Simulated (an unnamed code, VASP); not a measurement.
Two plane-wave programs on Ca4SiSe2

File INCAR:

```
PREC = Accurate
ENCUT = 600
EDIFF = 1E-6
ISMEAR = 0
SIGMA = 0.1
LREAL = False
LASPH = True
NELM = 100
ALGO = Normal
ISIF = 3
LWAVE = False
LCHARG = False
GGA = PE
IBRION = 2
NSW = 90
EDIFFG = -0.04
```

File KPOINTS:

```
regular mesh
0
Gamma
  4 4 4
```

POSCAR

```
Ca4SiSe2
1.0
   -2.9461647000      2.9461647000      5.9319775600
    2.9461647000     -2.9461647000      5.9319775600
    2.9461647000      2.9461647000     -5.9319775600
Ca Si Se
4 1 2
Direct
    0.1221451300      0.6535200500      0.0000000000
    0.8778548700      0.8778548700      0.5313749200
    0.6535200500      0.1221451300      0.0000000000
    0.3464799500      0.3464799500      0.4686250800
    0.5000000000      0.5000000000      0.0000000000
    0.2500000000      0.7500000000      0.5000000000
    0.7500000000      0.2500000000      0.5000000000
```

Input for the unnamed code:

```yaml
crystal:
  lattice:
    - [-2.9461647, 2.9461647, 5.93197756]
    - [2.9461647, -2.9461647, 5.93197756]
    - [2.9461647, 2.9461647, -5.93197756]
  atoms:
    - { symbol: Ca, position: [0.12214513, 0.65352005, 0.0] }
    - { symbol: Ca, position: [0.87785487, 0.87785487, 0.53137492] }
    - { symbol: Ca, position: [0.65352005, 0.12214513, 0.0] }
    - { symbol: Ca, position: [0.34647995, 0.34647995, 0.46862508] }
    - { symbol: Si, position: [0.5, 0.5, 0.0] }
    - { symbol: Se, position: [0.25, 0.75, 0.5] }
    - { symbol: Se, position: [0.75, 0.25, 0.5] }
basis:
  ecutwfc: 420
kpoints:
  mp_grid: { grid: [4, 4, 4] }
hamiltonian:
  xc: pbe
scf:
  occupations: { method: gaussian, width: 0.1 }
  lower_state_search: "off"
output:
  forces: true
  stress: true
  eigenvalues: true
relax:
  adjacent_minimum: "off"
  f_tol: 0.04
  max_steps: 70
  cell: { stress_tol: 0.4 }
```

Change from the starting cell: species swapped into the MnIn2Te4 type (I-42m, No. 121).

Alike in both runs: task relaxation of cell and atoms; functional PBE; k mesh 4 × 4 × 4; occupations gaussian, width 0.1 eV; no spin polarisation.

|  | VASP | unnamed code |
| --- | --- | --- |
| version | VASP 6.6.1 | unnamed code |
| potentials or method | VASP PAW PBE potentials, release 64 (Ca_sv, Si, Se), cutoff 600 eV | scalar-relativistic, plane waves, PAW |
| valence electrons in the cell | 56 | 76 |

The unnamed code gave:

| Property | Result |
| --- | --- |
| gap on the k mesh at the Fermi level, each at its own relaxed structure (eV) | none |
| relaxed volume (Å³/atom) | 40.88 |
| relaxed cell length with the largest relative difference (Å) | 8.696 |

Question: What did VASP give for the same quantities?

Answer: gap on the k mesh at the Fermi level, each at its own relaxed structure (eV): none; relaxed volume (Å³/atom): 40.15; relaxed cell length with the largest relative difference (Å): 8.732.

A gap of «none» marks a metal or a gap that the smearing closes. VASP's potentials hold 56 valence electrons a cell and the unnamed code's 76, so a difference there can come from the potentials and not from the codes.

The k mesh is coarse, so the values compare programs but aren't converged. Noted on VASP's run: the volume moved by over 15 %.

Cost of the runs:

|  | unnamed code | VASP |
| --- | --- | --- |
| wall time | 93 s | not given |
| run on | 1 thread | 1 core |
| processor | Intel Xeon Platinum 8375C (Ice Lake) | Intel Xeon 6975P-C (Granite Rapids) |
| launch command | `dft run input.yaml --threads 1 --pin off --max-ram 2560MiB --backend cpu --events-out ev --progress --plain --runs-dir out` | `mpirun -np 1 vasp_std > vasp.out` |

Each run was timed once on a shared host, so it is rough. The unnamed code's time covers its whole relaxation, of 9 steps. The unnamed code was a development build. These times show the scale of the cost.
